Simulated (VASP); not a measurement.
Set up this calculation in VASP 6.6.1, as the native input.

```yaml
Task: single point
Functional: r2SCAN
Potentials_or_basis: VASP PAW PBE potentials, release 64 (Pd, C, Fe)
Cutoff: 520 eV
k_mesh: 10 × 10 × 10
Occupations: gaussian, width 0.1 eV
Spin: no spin polarisation
Dipole_correction: no
Further_INCAR_settings: ALGO = Normal; EDIFF = 1e-07; NBANDS = 27
```

Crystal: Fe3PdC.

```
Pd C Fe
1.0
     3.85525    0.00000    0.00000
     0.00000    3.85525    0.00000
     0.00000    0.00000    3.85525
Pd C Fe
1 1 3
Direct
  0.00000 0.00000 0.00000
  0.50000 0.50000 0.50000
  0.50000 0.50000 0.00000
  0.50000 0.00000 0.50000
  0.00000 0.50000 0.50000
```

The input as run:

POSCAR

```
Fe3PdC
1.0
    3.8552527270      0.0000000000      0.0000000000
    0.0000000000      3.8552527270      0.0000000000
    0.0000000000      0.0000000000      3.8552527270
Pd C Fe
1 1 3
Direct
    0.0000000000      0.0000000000      0.0000000000
    0.5000000000      0.5000000000      0.5000000000
    0.5000000000      0.5000000000      0.0000000000
    0.5000000000      0.0000000000      0.5000000000
    0.0000000000      0.5000000000      0.5000000000
```

INCAR.step1

```
PREC = Accurate
ENCUT = 520
ISMEAR = 0
SIGMA = 0.1
LREAL = F
LASPH = T
NELM = 60
NBANDS = 27
GGA = PE
ALGO = Normal
EDIFF = 1E-4
LWAVE = T
LCHARG = F
```

INCAR.step2

```
PREC = Accurate
ENCUT = 520
EDIFF = 1E-7
ISMEAR = 0
SIGMA = 0.1
LREAL = F
LASPH = T
NELM = 60
ALGO = Normal
ISIF = 2
LWAVE = F
LCHARG = F
METAGGA = R2SCAN
LMIXTAU = T
NBANDS = 27
ISTART = 1
```

KPOINTS

```
regular mesh
0
Gamma
  10 10 10
```

Potentials or basis: VASP PAW PBE potentials, release 64 (Pd, C, Fe).

Command:

```console
$ cat potpaw_PBE.64/Pd/POTCAR potpaw_PBE.64/C/POTCAR potpaw_PBE.64/Fe/POTCAR > POTCAR
$ cp INCAR.step1 INCAR
$ mpirun -np 1 vasp_std > vasp.out
$ cp INCAR.step2 INCAR
$ mpirun -np 1 vasp_std > vasp.out
```

It gave:

```
Pressure               : -20.0 GPa
Band gap on the k mesh : zero (bands 19 and 20 overlap by 0.80 eV)
```

Caveat: the cell stands under tension; the PAW data sets were made with another functional, which shifts forces and pressure a little; the run has no spin polarisation.

It took 2.8 min on 1 thread of AMD EPYC 9R45 96-Core Processor (Zen 5), on a shared host, peak memory 0.2 GiB.
